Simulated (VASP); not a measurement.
# HgOs (Fm-3m) in VASP: relaxation of cell and atoms with PBE

Aim: the relaxation of cell and atoms of HgOs with PBE.

All numbers are computed with VASP 6.6.1; they aren't measurements. Logs are shortened: lines on timing, memory, paths and dates and some standing lists are left out, and cuts for length are marked.

**1. The cell of the first run**

It takes space group Fm-3m (No. 225, cubic). Conventional cell: a = 5.382 Å, b = 5.382 Å, c = 5.382 Å, α = 90.00°, β = 90.00°, γ = 90.00°. Within 3.5 Å of Hg (site symmetry m-3m) lie 6 Os at 2.69 Å. Os (site symmetry m-3m) has 6 Hg at 2.69 Å within 3.5 Å.

**2. Relaxation of cell and atoms, PBE**

INCAR

```
SYSTEM = HgOs
PREC = Accurate
ENCUT = 600
EDIFF = 1E-7
ISMEAR = 0
SIGMA = 0.1
LREAL = .FALSE.
LASPH = .TRUE.
NELM = 80
ALGO = Fast
ISIF = 3
LWAVE = .FALSE.
LCHARG = .FALSE.
GGA = PE
IBRION = 2
NSW = 100
EDIFFG = -0.01
```

KPOINTS

```
regular mesh
0
G
  18 18 18
  0 0 0
```

POSCAR

```
HgOs
1.0
    0.0000000000      2.6911529973      2.6911529973
    2.6911529973      0.0000000000      2.6911529973
    2.6911529973      2.6911529973      0.0000000000
Hg Os
1 1
Direct
    0.0000000000      0.0000000000      0.0000000000
    0.5000000000      0.5000000000      0.5000000000
```

Potentials or basis: VASP PAW PBE potentials, release 64 (Hg, Os).

Started as:

```console
cat potpaw_PBE.64/Hg/POTCAR potpaw_PBE.64/Os/POTCAR > POTCAR
mpirun -np 1 vasp_std > vasp.out
```

OUTCAR:

```text
SYSTEM = HgOs
   PREC = Accurate
   ENCUT = 600
   EDIFF = 1E-7
   ISMEAR = 0
   LREAL = .FALSE.
   LASPH = .TRUE.
   NELM = 80
   ISIF = 3
   GGA = PE
   IBRION = 2
   NSW = 100
   EDIFFG = -0.01

 ion  position               nearest neighbor table
   1  0.000  0.000  0.000-   2 2.69   2 2.69   2 2.69   2 2.69   2 2.69   2 2.69
   2  0.500  0.500  0.500-   1 2.69   1 2.69   1 2.69   1 2.69   1 2.69   1 2.69

  LATTYP: Found a face centered cubic cell.
 ALAT       =     5.3823059946

  Lattice vectors:

 A1 = (   0.0000000000,   2.6911529973,   2.6911529973)
 A2 = (   2.6911529973,   0.0000000000,   2.6911529973)
 A3 = (   2.6911529973,   2.6911529973,   0.0000000000)

Analysis of symmetry for initial positions (statically):
=====================================================================
 Subroutine PRICEL returns:
 Original cell was already a primitive cell.

 Routine SETGRP: Setting up the symmetry group for a
 face centered cubic supercell.

 Subroutine GETGRP returns: Found 48 space group operations
 (whereof 48 operations were pure point group operations)
 out of a pool of 48 trial point group operations.

The static configuration has the point symmetry O_h .

Analysis of symmetry for dynamics (positions and initial velocities):
=====================================================================
 Subroutine PRICEL returns:
 Original cell was already a primitive cell.

 Routine SETGRP: Setting up the symmetry group for a
 face centered cubic supercell.

 Subroutine GETGRP returns: Found 48 space group operations
 (whereof 48 operations were pure point group operations)
 out of a pool of 48 trial point group operations.

The dynamic configuration has the point symmetry O_h .

 Subroutine INISYM returns: Found 48 space group operations
 (whereof 48 operations are pure point group operations),
 and found     1 'primitive' translations

----------------------------------------------------------------------------------------

                                     Primitive cell

  volume of cell :      38.9803

  direct lattice vectors                    reciprocal lattice vectors
     0.000000000  2.691152997  2.691152997    -0.185793970  0.185793970  0.185793970
     2.691152997  0.000000000  2.691152997     0.185793970 -0.185793970  0.185793970
     2.691152997  2.691152997  0.000000000     0.185793970  0.185793970 -0.185793970

  length of vectors
     3.805865067  3.805865067  3.805865067     0.321804596  0.321804596  0.321804596

  position of ions in fractional coordinates (direct lattice)
     0.000000000  0.000000000  0.000000000
     0.500000000  0.500000000  0.500000000

  ion indices of the primitive-cell ions
   primitive index   ion index
                 1           1
                 2           2

----------------------------------------------------------------------------------------

 KPOINTS: regular mesh

Automatic generation of k-mesh.
 Grid dimensions read from file:
 generate k-points for:   18   18   18

 Generating k-lattice:

  Cartesian coordinates                     Fractional coordinates (reciprocal lattice)
    -0.010321887  0.010321887  0.010321887     0.055555556  0.000000000  0.000000000
     0.010321887 -0.010321887  0.010321887     0.000000000  0.055555556  0.000000000
     0.010321887  0.010321887 -0.010321887     0.000000000  0.000000000  0.055555556

  Length of vectors
     0.017878033  0.017878033  0.017878033

  Shift w.r.t. Gamma in fractional coordinates (k-lattice)
     0.000000000  0.000000000  0.000000000

 Subroutine IBZKPT returns following result:
 ===========================================

 Found    195 irreducible k-points:

 Following reciprocal coordinates:
            Coordinates               Weight
  0.000000  0.000000  0.000000      1.000000
  0.055556  0.000000  0.000000      8.000000
  0.111111  0.000000  0.000000      8.000000
  0.166667  0.000000  0.000000      8.000000
  0.222222  0.000000  0.000000      8.000000
  0.277778  0.000000  0.000000      8.000000
[... 16 lines left out ...]
 -0.277778  0.055556  0.000000     24.000000
 -0.222222  0.055556  0.000000     24.000000
 [... further k-points ...]
   k-points           NKPTS =    195   k-points in BZ     NKDIM =    195   number of bands    NBANDS=     14
   number of dos      NEDOS =    301   number of ions     NIONS =      2
   total plane-waves  NPLWV =  27000
   dimension x,y,z NGX =    30 NGY =   30 NGZ =   30
   dimension x,y,z NGXF=    60 NGYF=   60 NGZF=   60
   ions per type =               1   1
   NGX,Y,Z   is equivalent  to a cutoff of  13.10, 13.10, 13.10 a.u.
   NGXF,Y,Z  is equivalent  to a cutoff of  26.21, 26.21, 26.21 a.u.
 SYSTEM =  HgOs
   PREC   = accura    normal or accurate (medium, high low for compatibility)
   ISTART =      0    job   : 0-new  1-cont  2-samecut
   ICHARG =      2    charge: 1-file 2-atom 10-const
   ISPIN  =      1    spin polarized calculation?
   LNONCOLLINEAR =      F non collinear calculations
   LSORBIT =      F    spin-orbit coupling
   LASPH  =      T    aspherical Exc in radial PAW
   ENCUT  =  600.0 eV  44.10 Ry    6.64 a.u.   7.60  7.60  7.60*2*pi/ulx,y,z
   NELM   =     80;   NELMIN=  2; NELMDL= -5     # of ELM steps
   EDIFF  = 0.1E-06   stopping-criterion for ELM
   LREAL  =      F    real-space projection
   EDIFFG = -.1E-01   stopping-criterion for IOM
   NSW    =    100    number of steps for IOM
   IBRION =      2    ionic relax: 0-MD 1-quasi-New 2-CG
   NFREE  =      1    steps in history (QN), initial steepest desc. (CG)
   ISIF   =      3    stress and relaxation
   ISYM   =      2    0-nonsym 1-usesym 2-fastsym
   POTIM  = 0.5000    time-step for ionic-motion
   TEBEG  =    0.0;   TEEND  =   0.0 temperature during run
   PSTRESS=    0.0 pullay stress
   NELECT =      20.0000    total number of electrons
   NUPDOWN=      -1.0000    fix difference up-down
   EMIN   =  10.00;   EMAX   =-10.00  energy-range for DOS
   EFERMI =   0.00;   METHOD = LEGACY
   ISMEAR =     0;   SIGMA  =   0.10  broadening in eV -4-tet -1-fermi 0-gaus
   EFERMI_NEDOS =   21; number of points for ismear=-14 and -15
   IALGO  =     68    algorithm
   IMIX   =      4    mixing-type and parameters
     AMIX     =   0.40;   BMIX     =  1.00
     AMIX_MAG =   1.60;   BMIX_MAG =  1.00
  volume/ion in A,a.u.               =      19.49       131.53
  Fermi-wavevector in a.u.,A,eV,Ry     =   1.310599  2.476673 23.370309  1.717669
  Thomas-Fermi vector in A             =   2.441118
   LORBIT       =      0    0 simple, 1 ext, 2 COOP (PROOUT), +10 PAW based schemes
   GGA     = PE    functional components
   LHFCALC =     F    Hartree Fock is set to
   AEXX    =    0.0000 exact exchange contribution
   IVDW    =     0    specifies the selected vdW correction
   LEPSILON=     F    determine dielectric tensor
   LRPA    =     F    only Hartree local field effects (RPA)
 conjugate gradient relaxation of ions
 non-spin polarized calculation
 RMM-DIIS sequential band-by-band and
 Gauss-broadening in eV      SIGMA  =   0.10
  energy-cutoff  :      600.00
  volume of cell :       38.98
 maximum number of plane-waves:      1319
   NGX = 15   NGY = 15   NGZ = 15

--------------------------------------- Ionic step        1  -------------------------------------------

 number of electron      20.0000001 magnetization

 Free energy of the ion-electron system (eV)
  ---------------------------------------------------
  ext. energy  EPLUGINS =         0.00000000
  ---------------------------------------------------
  free energy    TOTEN  =        -7.55942790 eV

  energy without entropy =       -7.53639767  energy(sigma->0) =       -7.54791278

------------------------ aborting loop because EDIFF is reached ----------------------------------------

  FORCE on cell =-STRESS in cart. coord.  units (eV):
  Direction    XX          YY          ZZ          XY          YZ          ZX
  --------------------------------------------------------------------------------------
  -------------------------------------------------------------------------------------
  Total        1.0235088      1.0235088      1.0235088      0.0000000     -0.0000000     -0.0000000
  in kB       42.0684954     42.0684954     42.0684954      0.0000000     -0.0000000     -0.0000000
  external PRESSURE =      42.0684954 kB  Pullay stress =       0.0000000 kB
[... 57 lines left out ...]
  energy  without entropy=       -7.5114908457  energy(sigma->0) =       -7.52487178

--------------------------------------- Ionic step        3  -------------------------------------------

 number of electron      20.0000001 magnetization

 Free energy of the ion-electron system (eV)
  ---------------------------------------------------
  ext. energy  EPLUGINS =         0.00000000
  ---------------------------------------------------
  free energy    TOTEN  =        -7.57325400 eV

  energy without entropy =       -7.54886925  energy(sigma->0) =       -7.56106163

 E-fermi :   3.9742     XC(G=0): -11.7998

 val. band max:        3.9717786280   @ k =   0.4444   0.1667   0.0556
 cond. band min:       3.9746224096   @ k =   0.4444   0.1667   0.0000
 fundamental gap:      0.0028437816
 Fermi energy:         3.9742000548

 k-point     1 :       0.0000    0.0000    0.0000
  band No.  band energies     occupation
      1      -4.8617      2.00000
      2      -3.7780      2.00000
      3      -3.7780      2.00000
      4      -3.2549      2.00000
      5      -3.2549      2.00000
      6      -3.2549      2.00000
      7       3.7182      1.99971
      8       3.7182      1.99971
      9       3.7182      1.99971
     10       4.9572      0.00000
     11       4.9572      0.00000
     12      11.8667      0.00000
     13      11.8667      0.00000
     14      11.8667      0.00000
[... 375 lines left out ...]
 k-point    24 :      -0.2222    0.0556    0.0000
  band No.  band energies     occupation
      1      -3.8258      2.00000
      2      -3.4654      2.00000
      3      -3.4066      2.00000
      4      -3.1433      2.00000
      5      -3.0012      2.00000
      6      -2.8961      2.00000
      7       2.8693      2.00000
      8       3.1724      2.00000
      9       3.1979      2.00000
     10       3.7833      1.99307
     11       4.1208      0.03816
     12       7.5074      0.00000
     13      12.2330      0.00000
     14      14.2516      0.00000

 [... further k-points ...]

------------------------ aborting loop because EDIFF is reached ----------------------------------------

  FORCE on cell =-STRESS in cart. coord.  units (eV):
  Direction    XX          YY          ZZ          XY          YZ          ZX
  --------------------------------------------------------------------------------------
  -------------------------------------------------------------------------------------
  Total       -0.0122635     -0.0122635     -0.0122635      0.0000000      0.0000000     -0.0000000
  in kB       -0.4902038     -0.4902038     -0.4902038      0.0000000      0.0000000     -0.0000000
  external PRESSURE =      -0.4902038 kB  Pullay stress =       0.0000000 kB
[... 17 lines left out ...]
  FREE ENERGIE OF THE ION-ELECTRON SYSTEM (eV)
  ---------------------------------------------------
  free  energy   TOTEN  =        -7.5732540030 eV

  energy  without entropy=       -7.5488692518  energy(sigma->0) =       -7.56106163

 reached required accuracy - stopping structural energy minimisation
```

Run time: 6 min. Hardware: 1 thread of Intel Xeon 6975P-C (Granite Rapids), shared host; peak memory 0.3 GiB.

What came out:

```yaml
Free_energy: -7.5733 eV
Relaxed_volume: 20.04 Å³/atom
Relaxed_cell: a = 3.841 Å, b = 3.841 Å, c = 3.841 Å, α = 60.00°, β = 60.00°, γ = 60.00°
Space_group_after_relaxing_to_0.1_Å: Fm-3m (No. 225)
Energy_gained_by_relaxing: 6.9 meV/atom
Ionic_steps: 3
Pressure_after_relaxing: 0.0 GPa
Band_gap_on_the_k_mesh: zero (bands 10 and 11 overlap by 1.25 eV)
```

The path:
| step | energy change (eV) | largest force (eV/Å) | pressure (GPa) | volume (Å³) |
| --- | --- | --- | --- | --- |
| 1 | 0.0000 | 0.0000 | 4.21 | 38.98 |
| 2 | 0.0212 | 0.0000 | -5.70 | 41.94 |
| 3 | -0.0138 | 0.0000 | -0.05 | 40.08 |

Final structure:
```yaml
crystal:
  lattice:
    - [0.00000, 2.71627, 2.71627]
    - [2.71627, 0.00000, 2.71627]
    - [2.71627, 2.71627, 0.00000]
  atoms:
    - { symbol: Hg, position: [0.00000, 0.00000, 0.00000] }
    - { symbol: Os, position: [0.50000, 0.50000, 0.50000] }
```

Caveat: spin-orbit coupling is left out, which moves the levels of the heavy elements.
